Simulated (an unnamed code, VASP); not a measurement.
One calculation of TiTe2, two programs

Contents of POSCAR:

```
TiTe2
1.0
    3.7673811058      0.0000000000      0.0000000000
   -1.8836905529      3.2626477434      0.0000000000
    0.0000000000      0.0000000000     31.5739865632
Ti Te
1 2
Direct
    0.3333333333      0.6666666667      0.2850447783
    0.6666666667      0.3333333333      0.3408505315
    0.6666666667      0.3333333333      0.2292390251
```

File INCAR.step1:

```
PREC = Accurate
ENCUT = 520
ISMEAR = 0
SIGMA = 0.01
LREAL = False
LASPH = True
NELM = 100
LDIPOL = True
IDIPOL = 3
DIPOL = 0.5 0.5 0.285
NBANDS = 19
GGA = PE
ALGO = Normal
EDIFF = 1E-4
LWAVE = True
LCHARG = False
```

The input INCAR.step2:

```
PREC = Accurate
ENCUT = 520
EDIFF = 1E-7
ISMEAR = 0
SIGMA = 0.01
LREAL = False
LASPH = True
NELM = 100
ALGO = Normal
ISIF = 2
LWAVE = False
LCHARG = False
LDIPOL = True
IDIPOL = 3
DIPOL = 0.5 0.5 0.285
METAGGA = R2SCAN
LMIXTAU = True
NBANDS = 19
ISTART = 1
```

The input KPOINTS:

```
Automatic mesh
0
Gamma
  12 12 1
```

Input for the unnamed code:

```yaml
crystal:
  lattice:
    - [3.7673811058, 0.0, 0.0]
    - [-1.8836905529, 3.2626477434, 0.0]
    - [0.0, 0.0, 31.5739865632]
  atoms:
    - { symbol: Ti, position: [0.3333333333, 0.6666666667, 0.2850447783] }
    - { symbol: Te, position: [0.6666666667, 0.3333333333, 0.3408505315] }
    - { symbol: Te, position: [0.6666666667, 0.3333333333, 0.2292390251] }
  periodic: [true, true, false]
kpoints:
  mp_grid: { grid: [12, 12, 1] }
  band_path:
    path:
      - [0.0, 0.0, 0.0]
      - [0.5, 0.0, 0.0]
      - [0.3333333333, 0.3333333333, 0.0]
      - [0.0, 0.421875, 0.0]
    npoints: 1
hamiltonian:
  xc: r2scan
scf:
  occupations: { method: fixed }
  n_extra_bands: 4
output:
  forces: true
  stress: true
  eigenvalues: true
```

Alike in both runs: task single point; functional r2SCAN; k mesh 12 × 12 × 1; no spin polarisation.

|  | VASP | unnamed code |
| --- | --- | --- |
| version | VASP 6.6.1 | unnamed code |
| potentials or method | VASP PAW PBE potentials, release 64 (Ti_sv, Te) | plane waves, PAW |
| plane-wave cutoff (eV) | 520 | 500 |
| occupations | gaussian, width 0.01 eV | fixed |
| valence electrons in the cell | 24 | 44 |

The unnamed code gave:

```
gap on the k mesh at the Fermi level (eV) : 0.56
rms of the force components (eV/Å)        : 0.000
```

Estimate VASP's values.

gap on the k mesh at the Fermi level (eV): 0.56; rms of the force components (eV/Å): 0.014.

VASP's potentials were made for PBE, not for r2SCAN. Atom by atom the forces differ by 0.014 eV/Å (rms over components). VASP's potentials hold 24 valence electrons a cell and the unnamed code's 44, so a difference there can come from the potentials and not from the codes.

Spin-orbit coupling is off throughout.

Time and hardware:

- unnamed code: 33 s of wall time on 2 threads of an Arm Neoverse V1, started by `dft run input.yaml --threads 2 --pin off --max-ram 2764MiB --backend cpu --events-out ev --progress --plain --runs-dir out`.

Each time is that of a single run on a host shared with other jobs, which can slow it. A run may also have computed things that aren't shown. The unnamed code was a development build.
